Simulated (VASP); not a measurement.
# HfB in VASP: further runs

The runs below take HfB through single point, relaxation of cell and atoms, with PBEsol.

Everything below comes from runs of VASP 6.6.1. Logs are shortened: lines on timing, memory, paths and dates and some standing lists are left out, and cuts for length are marked.

### Step 1. The cell of the first run

It takes space group Fm-3m (No. 225, cubic). Conventional cell: a = 4.882 Å, b = 4.882 Å, c = 4.882 Å, α = 90.00°, β = 90.00°, γ = 90.00°. Within 3.2 Å of Hf (site symmetry m-3m) lie 6 B at 2.44 Å. B (site symmetry m-3m) has 6 Hf at 2.44 Å within 3.2 Å.

### Step 2. Single point, PBEsol (volume scaled by 1.06)

The input, INCAR:

```
SYSTEM = HfB
PREC     = Accurate       ! precision mode
ENCUT    = 520            ! plane-wave cutoff, eV
EDIFF    = 1E-6           ! SCF threshold, eV
ISMEAR   = 0              ! smearing method
SIGMA    = 0.1            ! smearing width, eV
LREAL    = .False.        ! projectors in reciprocal space
LASPH    = .True.         ! aspherical terms in the spheres
NELM     = 60             ! most SCF steps
ALGO     = Normal         ! electronic algorithm
ISIF     = 2              ! what is computed and relaxed
LWAVE    = .False.        ! write WAVECAR
LCHARG   = .True.         ! write CHGCAR
GGA      = PS             ! functional
LELF     = .True.         ! ELF
LVHAR    = .True.       
NBANDS   = 14             ! bands
```

The input, KPOINTS:

```
regular mesh
0
Gamma
  16 16 16
  0 0 0
```

The input, POSCAR:

```
HfB
1.0
    0.0000000000      2.4408997764      2.4408997764
    2.4408997764      0.0000000000      2.4408997764
    2.4408997764      2.4408997764      0.0000000000
Hf B
1 1
Direct
    0.5000000000      0.5000000000      0.5000000000
    0.0000000000      0.0000000000      0.0000000000
```

Potentials or basis: VASP PAW PBE potentials, release 64 (Hf_pv, B).

Run with:

```sh
$ cat potpaw_PBE.64/Hf_pv/POTCAR potpaw_PBE.64/B/POTCAR > POTCAR
$ mpirun -np 1 vasp_std > vasp.out
```

OUTCAR:

```text
SYSTEM = HfB
   PREC = Accurate
   ENCUT = 520
   EDIFF = 1E-6
   ISMEAR = 0
   LREAL = .False.
   LASPH = .True.
   NELM = 60
   ISIF = 2
   GGA = PS

 ion  position               nearest neighbor table
   1  0.500  0.500  0.500-   2 2.44   2 2.44   2 2.44   2 2.44   2 2.44   2 2.44
   2  0.000  0.000  0.000-   1 2.44   1 2.44   1 2.44   1 2.44   1 2.44   1 2.44

  LATTYP: Found a face centered cubic cell.
 ALAT       =     4.8817995528

  Lattice vectors:

 A1 = (   0.0000000000,   2.4408997764,   2.4408997764)
 A2 = (   2.4408997764,   0.0000000000,   2.4408997764)
 A3 = (   2.4408997764,   2.4408997764,   0.0000000000)

Analysis of symmetry for initial positions (statically):
=====================================================================
 Subroutine PRICEL returns:
 Original cell was already a primitive cell.

 Routine SETGRP: Setting up the symmetry group for a
 face centered cubic supercell.

 Subroutine GETGRP returns: Found 48 space group operations
 (whereof 48 operations were pure point group operations)
 out of a pool of 48 trial point group operations.

The static configuration has the point symmetry O_h .

Analysis of symmetry for dynamics (positions and initial velocities):
=====================================================================
 Subroutine PRICEL returns:
 Original cell was already a primitive cell.

 Routine SETGRP: Setting up the symmetry group for a
 face centered cubic supercell.

 Subroutine GETGRP returns: Found 48 space group operations
 (whereof 48 operations were pure point group operations)
 out of a pool of 48 trial point group operations.

The dynamic configuration has the point symmetry O_h .

 Subroutine INISYM returns: Found 48 space group operations
 (whereof 48 operations are pure point group operations),
 and found     1 'primitive' translations

----------------------------------------------------------------------------------------

                                     Primitive cell

  volume of cell :      29.0857

  direct lattice vectors                    reciprocal lattice vectors
     0.000000000  2.440899776  2.440899776    -0.204842495  0.204842495  0.204842495
     2.440899776  0.000000000  2.440899776     0.204842495 -0.204842495  0.204842495
     2.440899776  2.440899776  0.000000000     0.204842495  0.204842495 -0.204842495

  length of vectors
     3.451953568  3.451953568  3.451953568     0.354797609  0.354797609  0.354797609

  position of ions in fractional coordinates (direct lattice)
[... 85 lines left out ...]
   ISIF   =      2    stress and relaxation
   ISYM   =      2    0-nonsym 1-usesym 2-fastsym
   POTIM  = 0.5000    time-step for ionic-motion
   TEBEG  =    0.0;   TEEND  =   0.0 temperature during run
   PSTRESS=    0.0 pullay stress
   NELECT =      13.0000    total number of electrons
   NUPDOWN=      -1.0000    fix difference up-down
   EMIN   =  10.00;   EMAX   =-10.00  energy-range for DOS
   EFERMI =   0.00;   METHOD = LEGACY
   ISMEAR =     0;   SIGMA  =   0.10  broadening in eV -4-tet -1-fermi 0-gaus
   EFERMI_NEDOS =   21; number of points for ismear=-14 and -15
   IALGO  =     38    algorithm
   IMIX   =      4    mixing-type and parameters
     AMIX     =   0.40;   BMIX     =  1.00
     AMIX_MAG =   1.60;   BMIX_MAG =  1.00
  volume/ion in A,a.u.               =      14.54        98.14
  Fermi-wavevector in a.u.,A,eV,Ry     =   1.251688  2.365347 21.316550  1.566722
  Thomas-Fermi vector in A             =   2.385623
   LORBIT       =      0    0 simple, 1 ext, 2 COOP (PROOUT), +10 PAW based schemes
   GGA     = PS    functional components
   LHFCALC =     F    Hartree Fock is set to
   AEXX    =    0.0000 exact exchange contribution
   IVDW    =     0    specifies the selected vdW correction
   LEPSILON=     F    determine dielectric tensor
   LRPA    =     F    only Hartree local field effects (RPA)
 non-spin polarized calculation
 Gauss-broadening in eV      SIGMA  =   0.10
  energy-cutoff  :      520.00
  volume of cell :       29.09
 maximum number of plane-waves:       817
 NGX is ok and might be reduce to    28
   NGX = 13   NGY = 13   NGZ = 13

 number of electron      13.0000001 magnetization

 Free energy of the ion-electron system (eV)
  ---------------------------------------------------
  ext. energy  EPLUGINS =         0.00000000
  ---------------------------------------------------
  free energy    TOTEN  =       -18.36362427 eV

  energy without entropy =      -18.35911971  energy(sigma->0) =      -18.36137199

 E-fermi :   3.9912     XC(G=0): -11.6369

 val. band max:        3.9841577816   @ k =   0.5000   0.2500   0.0000
 cond. band min:       3.9935712971   @ k =   0.3125   0.2500   0.0625
 fundamental gap:      0.0094135155
 Fermi energy:         3.9912289214

 k-point     1 :       0.0000    0.0000    0.0000
  band No.  band energies     occupation
      1     -25.1256      2.00000
      2     -25.1256      2.00000
      3     -25.1256      2.00000
      4      -5.0203      2.00000
      5       5.9595      0.00000
      6       5.9595      0.00000
      7       5.9595      0.00000
      8       7.5207      0.00000
      9       7.5207      0.00000
     10       7.5207      0.00000
     11       7.5719      0.00000
     12       7.5719      0.00000
     13      14.6063      0.00000
     14      15.0068      0.00000
[... 377 lines left out ...]
      1     -25.1630      2.00000
      2     -25.1367      2.00000
      3     -25.1273      2.00000
      4      -4.7750      2.00000
      5       5.3061      0.00000
      6       5.3529      0.00000
      7       5.7540      0.00000
      8       6.1000      0.00000
      9       7.0361      0.00000
     10       8.0456      0.00000
     11       8.7679      0.00000
     12       9.7305      0.00000
     13      14.9860      0.00000
     14      15.6192      0.00000

 [... further k-points ...]
[... 5 lines left out ...]
  --------------------------------------------------------------------------------------
  -------------------------------------------------------------------------------------
  Total       -1.6951463     -1.6951463     -1.6951463      0.0000000      0.0000000     -0.0000000
  in kB      -93.3765732    -93.3765732    -93.3765732      0.0000000      0.0000000     -0.0000000
  external PRESSURE =     -93.3765732 kB  Pullay stress =       0.0000000 kB

 VOLUME and BASIS-vectors are now :
 -----------------------------------------------------------------------------
  energy-cutoff  :      520.00
  volume of cell :       29.09
      direct lattice vectors                 reciprocal lattice vectors
     0.000000000  2.440899776  2.440899776    -0.204842495  0.204842495  0.204842495
     2.440899776  0.000000000  2.440899776     0.204842495 -0.204842495  0.204842495
     2.440899776  2.440899776  0.000000000     0.204842495  0.204842495 -0.204842495

 POSITION                                       TOTAL-FORCE (eV/Angst)
 -----------------------------------------------------------------------------------
      2.44090      2.44090      2.44090         0.000000      0.000000      0.000000
      0.00000      0.00000      0.00000        -0.000000     -0.000000     -0.000000
 -----------------------------------------------------------------------------------
    total drift:                                0.000000      0.000000      0.000000

  FREE ENERGIE OF THE ION-ELECTRON SYSTEM (eV)
  ---------------------------------------------------
  free  energy   TOTEN  =       -18.3636242657 eV

  energy  without entropy=      -18.3591197058  energy(sigma->0) =      -18.36137199
```

stdout:

```text
POSCAR found type information on POSCAR HfB
 POSCAR found :  2 types and       2 ions
 scaLAPACK will be used
 -----------------------------------------------------------------------------
|                                                                             |
|                                                                             |
|     You enforced a specific xc type in the INCAR file but a different       |
|     I HOPE YOU KNOW WHAT YOU ARE DOING!                                     |
|                                                                             |
 -----------------------------------------------------------------------------

 LDA part: xc-table for (Slater+PW92), standard interpolation
 POSCAR, INCAR and KPOINTS ok, starting setup
 FFT: planning ... GRIDC
 FFT: planning ... GRID_SOFT
 FFT: planning ... GRID
 WAVECAR not read
 entering main loop
```

It took 44 s on 1 thread of Intel Xeon Platinum 8375C at 2.90GHz (Ice Lake), shared host; peak memory 0.2 GiB.

What came out:

```yaml
Free_energy: -18.3636 eV
Pressure: -9.3 GPa
```

Caveat: the PAW data sets were made with another functional, which shifts forces and pressure a little; spin-orbit coupling is left out, which moves the levels of the heavy elements.

[end of part 1 of 3]
